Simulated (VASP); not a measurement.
# La3Y2F (P4/mmm) in VASP: notebook

Runs on La3Y2F. Level: PBE. Tasks: relaxation of cell and atoms, single point.

All numbers are computed with VASP 6.6.1; they aren't measurements. Logs are shortened: lines on timing, memory, paths and dates and some standing lists are left out, and cuts for length are marked.

### 1 The cell of the first run

The structure is tetragonal, space group P4/mmm (No. 123). The conventional cell has a = 3.738 Å, b = 3.738 Å, c = 12.495 Å, α = 90.00°, β = 90.00°, γ = 90.00°. La (site symmetry 4/mmm) has 8 Y at 3.26 Å and 6 La at 3.57 to 3.74 Å within 4.3 Å. Within 4.1 Å of La (site symmetry 4mm) lie 4 Y at 3.12 Å and 5 La at 3.57 to 3.74 Å and 4 F at 3.76 Å. Within 4.1 Å of Y (site symmetry 4mm) lie 8 La at 3.12 to 3.26 Å and 5 Y at 3.74 to 3.81 Å. F (site symmetry 4/mmm) has 4 F at 3.74 Å and 8 La at 3.76 Å and 2 Y at 4.34 Å within 4.9 Å.

The cell was generated, and may not be a known phase.

### 2 Relaxation of cell and atoms, PBE

Input file INCAR:

```
SYSTEM = La3Y2F
PREC     = Accurate       ! precision mode
ENCUT    = 600            ! plane-wave cutoff, eV
EDIFF    = 1E-6           ! SCF threshold, eV
ISMEAR   = 0              ! smearing method
SIGMA    = 0.1            ! smearing width, eV
LREAL    = .FALSE.        ! projectors in reciprocal space
LASPH    = .TRUE.         ! aspherical terms in the spheres
NELM     = 100            ! most SCF steps
ALGO     = Normal         ! electronic algorithm
ISIF     = 3              ! what is computed and relaxed
LWAVE    = .FALSE.        ! write WAVECAR
LCHARG   = .FALSE.        ! write CHGCAR
GGA      = PE             ! functional
IBRION   = 2              ! ionic algorithm
NSW      = 90             ! ionic steps
EDIFFG   = -0.04          ! ionic threshold
```

Input file KPOINTS:

```
Automatic mesh
0
G
  6 6 2
  0 0 0
```

Input file POSCAR:

```
La3Y2F
1.0
    3.7379825700      0.0000000000      0.0000000000
    0.0000000000      3.7379825700      0.0000000000
    0.0000000000      0.0000000000     12.4953562700
La Y F
3 2 1
Direct
    0.0000000000      0.0000000000      0.0000000000
    0.0000000000      0.0000000000      0.7145522800
    0.0000000000      0.0000000000      0.2854477200
    0.5000000000      0.5000000000      0.8473602500
    0.5000000000      0.5000000000      0.1526397500
    0.5000000000      0.5000000000      0.5000000000
```

Potentials or basis: VASP PAW PBE potentials, release 64 (La, Y_sv, F).

Launch:

```bash
$ cat potpaw_PBE.64/La/POTCAR potpaw_PBE.64/Y_sv/POTCAR potpaw_PBE.64/F/POTCAR > POTCAR
$ mpirun -np 1 vasp_std > vasp.out
```

OUTCAR:

```text
SYSTEM = La3Y2F
   PREC = Accurate
   ENCUT = 600
   EDIFF = 1E-6
   ISMEAR = 0
   LREAL = .FALSE.
   LASPH = .TRUE.
   NELM = 100
   ISIF = 3
   GGA = PE
   IBRION = 2
   NSW = 90
   EDIFFG = -0.04

 ion  position               nearest neighbor table
   1  0.000  0.000  0.000-   4 3.26   5 3.26   4 3.26   5 3.26   4 3.26   5 3.26   4 3.26   5 3.26
                             2 3.57   3 3.57
   2  0.000  0.000  0.715-   4 3.12   4 3.12   4 3.12   4 3.12   1 3.57
   3  0.000  0.000  0.285-   5 3.12   5 3.12   5 3.12   5 3.12   1 3.57
   4  0.500  0.500  0.847-   2 3.12   2 3.12   2 3.12   2 3.12   1 3.26   1 3.26   1 3.26   1 3.26
                             5 3.81
   5  0.500  0.500  0.153-   3 3.12   3 3.12   3 3.12   3 3.12   1 3.26   1 3.26   1 3.26   1 3.26
                             4 3.81
   6  0.500  0.500  0.500-

  LATTYP: Found a simple tetragonal cell.
 ALAT       =     3.7379825700
 C/A-ratio  =     3.3428075268

  Lattice vectors:

 A1 = (   3.7379825700,   0.0000000000,   0.0000000000)
 A2 = (   0.0000000000,   3.7379825700,   0.0000000000)
 A3 = (   0.0000000000,   0.0000000000,  12.4953562700)

Analysis of symmetry for initial positions (statically):
=====================================================================
 Subroutine PRICEL returns:
 Original cell was already a primitive cell.

 Routine SETGRP: Setting up the symmetry group for a
 simple tetragonal supercell.

 Subroutine GETGRP returns: Found 16 space group operations
 (whereof 16 operations were pure point group operations)
 out of a pool of 16 trial point group operations.

The static configuration has the point symmetry D_4h.

Analysis of symmetry for dynamics (positions and initial velocities):
=====================================================================
 Subroutine PRICEL returns:
 Original cell was already a primitive cell.

 Routine SETGRP: Setting up the symmetry group for a
 simple tetragonal supercell.

 Subroutine GETGRP returns: Found 16 space group operations
 (whereof 16 operations were pure point group operations)
 out of a pool of 16 trial point group operations.

The dynamic configuration has the point symmetry D_4h.

 Subroutine INISYM returns: Found 16 space group operations
 (whereof 16 operations are pure point group operations),
 and found     1 'primitive' translations

----------------------------------------------------------------------------------------

                                     Primitive cell

  volume of cell :     174.5915

  direct lattice vectors                    reciprocal lattice vectors
     3.737982570  0.000000000  0.000000000     0.267523987  0.000000000  0.000000000
     0.000000000  3.737982570  0.000000000     0.000000000  0.267523987  0.000000000
     0.000000000  0.000000000 12.495356270     0.000000000  0.000000000  0.080029731

  length of vectors
     3.737982570  3.737982570 12.495356270     0.267523987  0.267523987  0.080029731

  position of ions in fractional coordinates (direct lattice)
     0.000000000  0.000000000  0.000000000
     0.000000000  0.000000000  0.714552280
     0.000000000  0.000000000  0.285447720
     0.500000000  0.500000000  0.847360250
     0.500000000  0.500000000  0.152639750
     0.500000000  0.500000000  0.500000000

  ion indices of the primitive-cell ions
   primitive index   ion index
                 1           1
                 2           2
                 3           3
                 4           4
                 5           5
                 6           6

----------------------------------------------------------------------------------------

 KPOINTS: Automatic mesh

Automatic generation of k-mesh.
 Grid dimensions read from file:
 generate k-points for:    6    6    2

 Generating k-lattice:

  Cartesian coordinates                     Fractional coordinates (reciprocal lattice)
     0.044587331  0.000000000  0.000000000     0.166666667  0.000000000  0.000000000
     0.000000000  0.044587331  0.000000000     0.000000000  0.166666667  0.000000000
     0.000000000  0.000000000  0.040014865     0.000000000  0.000000000  0.500000000

  Length of vectors
     0.044587331  0.044587331  0.040014865

  Shift w.r.t. Gamma in fractional coordinates (k-lattice)
     0.000000000  0.000000000  0.000000000

 Subroutine IBZKPT returns following result:
 ===========================================

 Found     20 irreducible k-points:

 Following reciprocal coordinates:
            Coordinates               Weight
  0.000000  0.000000  0.000000      1.000000
  0.166667  0.000000  0.000000      4.000000
  0.333333  0.000000  0.000000      4.000000
  0.500000  0.000000  0.000000      2.000000
  0.166667  0.166667  0.000000      4.000000
  0.333333  0.166667  0.000000      8.000000
[... 12 lines left out ...]
  0.500000  0.333333  0.500000      4.000000
  0.500000  0.500000  0.500000      1.000000
   k-points           NKPTS =     20   k-points in BZ     NKDIM =     20   number of bands    NBANDS=     37
   number of dos      NEDOS =    301   number of ions     NIONS =      6
   total plane-waves  NPLWV =  90000
   dimension x,y,z NGX =    30 NGY =   30 NGZ =  100
   dimension x,y,z NGXF=    60 NGYF=   60 NGZF=  200
   ions per type =               3   2   1
   NGX,Y,Z   is equivalent  to a cutoff of  13.34, 13.34, 13.30 a.u.
   NGXF,Y,Z  is equivalent  to a cutoff of  26.68, 26.68, 26.61 a.u.
 SYSTEM =  La3Y2F
   PREC   = accura    normal or accurate (medium, high low for compatibility)
   ISTART =      0    job   : 0-new  1-cont  2-samecut
   ICHARG =      2    charge: 1-file 2-atom 10-const
   ISPIN  =      1    spin polarized calculation?
   LNONCOLLINEAR =      F non collinear calculations
   LSORBIT =      F    spin-orbit coupling
   LASPH  =      T    aspherical Exc in radial PAW
   ENCUT  =  600.0 eV  44.10 Ry    6.64 a.u.   7.47  7.47 24.96*2*pi/ulx,y,z
   NELM   =    100;   NELMIN=  2; NELMDL= -5     # of ELM steps
   EDIFF  = 0.1E-05   stopping-criterion for ELM
   LREAL  =      F    real-space projection
   EDIFFG = -.4E-01   stopping-criterion for IOM
   NSW    =     90    number of steps for IOM
   IBRION =      2    ionic relax: 0-MD 1-quasi-New 2-CG
   NFREE  =      1    steps in history (QN), initial steepest desc. (CG)
   ISIF   =      3    stress and relaxation
   ISYM   =      2    0-nonsym 1-usesym 2-fastsym
   POTIM  = 0.5000    time-step for ionic-motion
   TEBEG  =    0.0;   TEEND  =   0.0 temperature during run
   PSTRESS=    0.0 pullay stress
   NELECT =      62.0000    total number of electrons
   NUPDOWN=      -1.0000    fix difference up-down
   EMIN   =  10.00;   EMAX   =-10.00  energy-range for DOS
   EFERMI =   0.00;   METHOD = LEGACY
   ISMEAR =     0;   SIGMA  =   0.10  broadening in eV -4-tet -1-fermi 0-gaus
   EFERMI_NEDOS =   21; number of points for ismear=-14 and -15
   IALGO  =     38    algorithm
   IMIX   =      4    mixing-type and parameters
     AMIX     =   0.40;   BMIX     =  1.00
     AMIX_MAG =   1.60;   BMIX_MAG =  1.00
  volume/ion in A,a.u.               =      29.10       196.37
  Fermi-wavevector in a.u.,A,eV,Ry     =   1.159305  2.190769 18.286064  1.343988
  Thomas-Fermi vector in A             =   2.295899
   LORBIT       =      0    0 simple, 1 ext, 2 COOP (PROOUT), +10 PAW based schemes
   GGA     = PE    functional components
   LHFCALC =     F    Hartree Fock is set to
   AEXX    =    0.0000 exact exchange contribution
   IVDW    =     0    specifies the selected vdW correction
   LEPSILON=     F    determine dielectric tensor
   LRPA    =     F    only Hartree local field effects (RPA)
 conjugate gradient relaxation of ions
 non-spin polarized calculation
 Gauss-broadening in eV      SIGMA  =   0.10
  energy-cutoff  :      600.00
  volume of cell :      174.59
 maximum number of plane-waves:      5898
 NGX is ok and might be reduce to    30

--------------------------------------- Ionic step        1  -------------------------------------------

 number of electron      62.0000000 magnetization

 Free energy of the ion-electron system (eV)
  ---------------------------------------------------
  ext. energy  EPLUGINS =         0.00000000
  ---------------------------------------------------
  free energy    TOTEN  =       -29.24065531 eV

  energy without entropy =      -29.20983795  energy(sigma->0) =      -29.22524663

------------------------ aborting loop because EDIFF is reached ----------------------------------------

  FORCE on cell =-STRESS in cart. coord.  units (eV):
  Direction    XX          YY          ZZ          XY          YZ          ZX
  --------------------------------------------------------------------------------------
  -------------------------------------------------------------------------------------
  Total       10.2259456     10.2259456      6.0691216      0.0000000      0.0000000     -0.0000000
  in kB       93.8406211     93.8406211     55.6946182      0.0000000      0.0000000     -0.0000000
  external PRESSURE =      81.1252868 kB  Pullay stress =       0.0000000 kB
[... 101 lines left out ...]
  FREE ENERGIE OF THE ION-ELECTRON SYSTEM (eV)
  ---------------------------------------------------
  free  energy   TOTEN  =       -30.8220426595 eV

  energy  without entropy=      -30.7621600633  energy(sigma->0) =      -30.79210136

[... ionic steps 4 to 28 ...]

--------------------------------------- Ionic step       29  -------------------------------------------

 number of electron      61.9999997 magnetization

------------------------ aborting loop because EDIFF is reached ----------------------------------------

  FORCE on cell =-STRESS in cart. coord.  units (eV):
  Direction    XX          YY          ZZ          XY          YZ          ZX
  --------------------------------------------------------------------------------------
  -------------------------------------------------------------------------------------
  Total       -0.1777588     -0.1777588     -0.4332174      0.0000000      0.0000000     -0.0000000
  in kB       -1.5659306     -1.5659306     -3.8163410      0.0000000      0.0000000     -0.0000000
  external PRESSURE =      -2.3160674 kB  Pullay stress =       0.0000000 kB
[... 65 lines left out ...]
  energy  without entropy=      -32.7217655594  energy(sigma->0) =      -32.74101935

--------------------------------------- Ionic step       31  -------------------------------------------

 number of electron      61.9999999 magnetization

 Free energy of the ion-electron system (eV)
  ---------------------------------------------------
  ext. energy  EPLUGINS =         0.00000000
  ---------------------------------------------------
  free energy    TOTEN  =       -32.76079056 eV

  energy without entropy =      -32.72192476  energy(sigma->0) =      -32.74135766

 E-fermi :   6.2363     XC(G=0):  -9.6379

 val. band max:        6.2274144897   @ k =   0.3333   0.0000   0.5000
 cond. band min:       6.2383361350   @ k =   0.5000   0.1667   0.0000
 fundamental gap:      0.0109216454
 Fermi energy:         6.2362951796

 k-point     1 :       0.0000    0.0000    0.0000
  band No.  band energies     occupation
      1     -36.3313      2.00000
      2     -36.3312      2.00000
      3     -26.9505      2.00000
      4     -26.8882      2.00000
      5     -26.3691      2.00000
      6     -18.1318      2.00000
[... 822 lines left out ...]
  FREE ENERGIE OF THE ION-ELECTRON SYSTEM (eV)
  ---------------------------------------------------
  free  energy   TOTEN  =       -32.7607905592 eV

  energy  without entropy=      -32.7219247577  energy(sigma->0) =      -32.74135766

 reached required accuracy - stopping structural energy minimisation
```

It took 60 min on 1 thread of Intel Xeon 6975P-C (Granite Rapids), shared host; peak memory 0.43 GiB.

What came out:

- Free energy: -32.7608 eV
- Relaxed volume: 30.12 Å³/atom
- Relaxed cell: a = 3.533 Å, b = 3.533 Å, c = 14.479 Å, α = 90.00°, β = 90.00°, γ = 90.00°
- Space group after relaxing (to 0.1 Å): P4/mmm (No. 123)
- Energy gained by relaxing: 586.7 meV/atom
- Ionic steps: 31
- Pressure after relaxing: 0.0 GPa
- Largest force after relaxing: 0.020 eV/Å
- Band gap on the k mesh: zero (bands 31 and 32 overlap by 0.81 eV)

Forces on the atoms (eV/Å):
```
La   0.000  0.000  0.000
La   0.000  0.000  0.016
La   0.000  0.000 -0.016
Y    0.000  0.000 -0.020
Y    0.000  0.000  0.020
F    0.000  0.000  0.000
```

Step by step:
```csv
step,energy change (eV),largest force (eV/Å),pressure (GPa),volume (Å³)
1,0.0000,2.7849,8.11,174.59
2,-1.5428,1.3015,-0.05,214.46
3,-1.5814,1.0773,-1.11,222.64
4,-1.7584,0.9709,-0.87,217.48
5,-2.0647,0.5381,0.08,202.46
6,-2.0791,0.8238,0.47,197.95
7,-2.2301,0.9146,-0.12,198.40
8,-2.6110,0.8989,-2.02,199.74
9,-2.2822,2.1112,-2.40,202.26
10,-2.7046,0.8161,-2.72,200.29
11,-2.7193,0.7766,-2.93,200.63
12,-2.7701,0.7514,-2.80,198.96
13,-2.8924,0.6643,-2.31,193.97
14,-2.9174,1.3873,-0.40,184.12
15,-2.9520,0.8402,-1.61,189.40
16,-2.9561,0.9417,-1.36,188.05
17,-3.0211,0.8513,-1.16,186.68
18,-3.1845,0.6272,-0.46,182.59
19,-3.3544,0.3440,1.45,174.40
20,-3.3571,0.2982,1.86,172.85
21,-3.4344,0.2349,1.01,177.00
22,-3.4665,0.2307,-0.45,185.13
23,-3.4729,0.1985,-0.05,182.78
24,-3.4792,0.1874,-0.03,182.55
25,-3.4946,0.1466,0.04,181.84
26,-3.5101,0.0943,0.16,180.40
27,-3.5110,0.0850,0.19,180.00
28,-3.5181,0.0568,-0.15,181.54
29,-3.5185,0.0498,-0.23,181.87
30,-3.5196,0.0146,0.17,180.06
31,-3.5201,0.0202,0.03,180.71
```

Final structure:
```cif
data_structure
_symmetry_space_group_name_H-M 'P 1'
_symmetry_Int_Tables_number 1
_cell_length_a 3.5328
_cell_length_b 3.5328
_cell_length_c 14.4792
_cell_angle_alpha 90.000
_cell_angle_beta 90.000
_cell_angle_gamma 90.000
_cell_volume 180.71
loop_
_atom_site_label
_atom_site_type_symbol
_atom_site_fract_x
_atom_site_fract_y
_atom_site_fract_z
_atom_site_occupancy
La1 La 0.00000 0.00000 0.00000 1
La2 La 0.00000 0.00000 0.62392 1
La3 La 0.00000 0.00000 0.37608 1
Y1 Y 0.50000 0.50000 0.81325 1
Y2 Y 0.50000 0.50000 0.18675 1
F1 F 0.50000 0.50000 0.50000 1
```

Levels at points of the mesh, in eV from the Fermi level:
```csv
k point,band 28,band 29,band 30,band 31,band 32,band 33,band 34,band 35
"(0.00, 0.00, 0.00)",-1.58,-1.08,-0.85,-0.74,-0.65,0.06,0.37,0.81
"(0.50, 0.00, 0.00)",-0.58,-0.47,0.01,0.11,0.24,0.72,0.75,0.87
"(0.50, 0.50, 0.00)",-0.91,-0.91,-0.77,-0.74,-0.16,-0.16,0.47,0.47
"(0.00, 0.00, 0.50)",-1.47,-0.99,-0.97,-0.92,-0.45,0.21,0.29,0.95
"(0.50, 0.00, 0.50)",-0.57,-0.51,-0.45,0.03,0.43,0.68,0.85,0.87
"(0.50, 0.50, 0.50)",-0.96,-0.91,-0.91,-0.56,-0.10,-0.10,0.36,0.36
```

Caveat: a cell axis changed by over 15 % at a fixed basis, so the end point is rough; spin-orbit coupling is left out, which moves the levels of the heavy elements.

### 3 Single point, PBE

This run uses another cell than the first one, of 30.11 Å³/atom.

Input file INCAR:

```
  ALGO = Normal
  EDIFF = 1E-7
  ENCUT = 520
  GGA = PE
  ISIF = 2
  ISMEAR = 0
  LASPH = True
  LCHARG = True
  LELF = True
  LREAL = False
  LVHAR = True
  LWAVE = False
  NBANDS = 40
  NELM = 100
  PREC = Accurate
  SIGMA = 0.1
```

Input file KPOINTS:

```
k-points
0
Gamma
  10 10 4
```

Input file POSCAR:

```
La3Y2F
1.0
    3.5180258782      0.0000000000      0.0000000000
    0.0000000000      3.5180258782      0.0000000000
    0.0000000000      0.0000000000     14.5988255728
La Y F
3 2 1
Direct
    0.0000000000      0.0000000000      0.0000000000
    0.0000000000      0.0000000000      0.6239481475
    0.0000000000      0.0000000000      0.3760518525
    0.5000000000      0.5000000000      0.8118990771
    0.5000000000      0.5000000000      0.1881009229
    0.5000000000      0.5000000000      0.5000000000
```

Potentials or basis: VASP PAW PBE potentials, release 64 (La, Y_sv, F).

Launch:

```bash
$ cat potpaw_PBE.64/La/POTCAR potpaw_PBE.64/Y_sv/POTCAR potpaw_PBE.64/F/POTCAR > POTCAR
$ mpirun -np 1 vasp_std > vasp.out
```

It took 6 min on 1 thread of Intel Xeon 6975P-C (Granite Rapids), shared host; peak memory 0.6 GiB.

Results (log left out):

```yaml
Free_energy: -32.7893 eV
Pressure: -0.1 GPa
Largest_force: 0.010 eV/Å
Band_gap_on_the_k_mesh: zero (bands 31 and 32 overlap by 0.89 eV)
```

Forces in eV/Å, atoms in the order of the input:
```
La   0.000  0.000  0.000
La   0.000  0.000  0.010
La   0.000  0.000 -0.010
Y    0.000  0.000 -0.009
Y    0.000  0.000  0.009
F    0.000  0.000  0.000
```

Levels at points of the mesh, in eV from the Fermi level:
| k point | band 27 | band 28 | band 29 | band 30 | band 31 | band 32 | band 33 | band 34 | band 35 | band 36 |
| --- | --- | --- | --- | --- | --- | --- | --- | --- | --- | --- |
| (0.00, 0.00, 0.00) | -1.82 | -1.58 | -1.07 | -0.87 | -0.75 | -0.62 | 0.07 | 0.36 | 0.77 | 1.32 |
| (0.50, 0.00, 0.00) | -1.16 | -0.58 | -0.43 | 0.03 | 0.08 | 0.26 | 0.71 | 0.73 | 0.84 | 0.94 |
| (0.50, 0.50, 0.00) | -1.25 | -0.89 | -0.89 | -0.80 | -0.78 | -0.16 | -0.16 | 0.47 | 0.47 | 1.18 |
| (0.00, 0.00, 0.50) | -1.73 | -1.48 | -0.99 | -0.94 | -0.93 | -0.45 | 0.22 | 0.29 | 0.90 | 1.19 |
| (0.50, 0.00, 0.50) | -1.17 | -0.55 | -0.51 | -0.43 | 0.05 | 0.44 | 0.69 | 0.82 | 0.84 | 1.00 |
| (0.50, 0.50, 0.50) | -1.28 | -0.98 | -0.89 | -0.89 | -0.61 | -0.12 | -0.12 | 0.38 | 0.38 | 1.28 |

Caveat: spin-orbit coupling is left out, which moves the levels of the heavy elements.
